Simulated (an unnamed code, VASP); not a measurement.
**Rb in VASP and in the unnamed code**

Contents of INCAR:

```
PREC = Accurate ; ENCUT = 520
EDIFF = 1E-6 ; ISMEAR = 0
SIGMA = 0.1 ; LREAL = False
LASPH = True ; NELM = 60
ALGO = Normal ; ISIF = 2
LWAVE = False ; LCHARG = False
GGA = PE ; NBANDS = 10
```

File KPOINTS:

```
regular mesh
0
Gamma
  16 16 16
```

The input POSCAR:

```
Rb
1.0
   -2.8044400145      2.8044400145      2.8044400145
    2.8044400145     -2.8044400145      2.8044400145
    2.8044400145      2.8044400145     -2.8044400145
Rb
1
Direct
    0.0000000000      0.0000000000      0.0000000000
```

Input for the unnamed code:

```yaml
crystal:
  lattice:
    - [-2.8044400145, 2.8044400145, 2.8044400145]
    - [2.8044400145, -2.8044400145, 2.8044400145]
    - [2.8044400145, 2.8044400145, -2.8044400145]
  atoms:
    - { symbol: Rb, position: [0.0, 0.0, 0.0] }
basis:
  ecutwfc: 420
kpoints:
  mp_grid: { grid: [16, 16, 16] }
hamiltonian:
  xc: pbe
  pseudopotentials: { kind: paw }
scf:
  occupations: { method: gaussian, width: 0.1 }
output:
  forces: true
  stress: true
  eigenvalues: true
  write_density: true
  write_potential: true
  elf: true
  volumetric_format: npy
```

Alike in both runs: task single point; functional PBE; k mesh 16 × 16 × 16; occupations gaussian, width 0.1 eV; no spin polarisation.

|  | VASP | unnamed code |
| --- | --- | --- |
| version | VASP 6.6.1 | unnamed code |
| potentials or method | VASP PAW PBE potentials, release 64 (Rb_sv) | scalar-relativistic, plane waves, PAW |
| plane-wave cutoff (eV) | 520 | 420 |
| valence electrons in the cell | 9 | 9 |

|  | VASP | unnamed code | unnamed code less VASP |
| --- | --- | --- | --- |
| gap on the k mesh at the Fermi level (eV) | none | none | - |
| pressure (GPa) | 0.1 | 0.1 | 0.00 |

A gap of «none» marks a metal or a gap that the smearing closes.

How long it took:

|  | VASP | unnamed code |
| --- | --- | --- |
| wall time | not given | 8.4 s |
| run on | 1 core | 1 thread |
| processor | Intel Xeon 8259CL | Arm Neoverse V2 |
| launch command | `mpirun -np 1 vasp_std > vasp.out` | `dft run input.yaml --threads 1 --pin off --max-ram 3072MiB --backend cpu --events-out ev --progress --plain --runs-dir out` |

Each time is that of a single run on a host shared with other jobs, which can slow it. A run may also have computed things that aren't shown. The unnamed code was a development build.
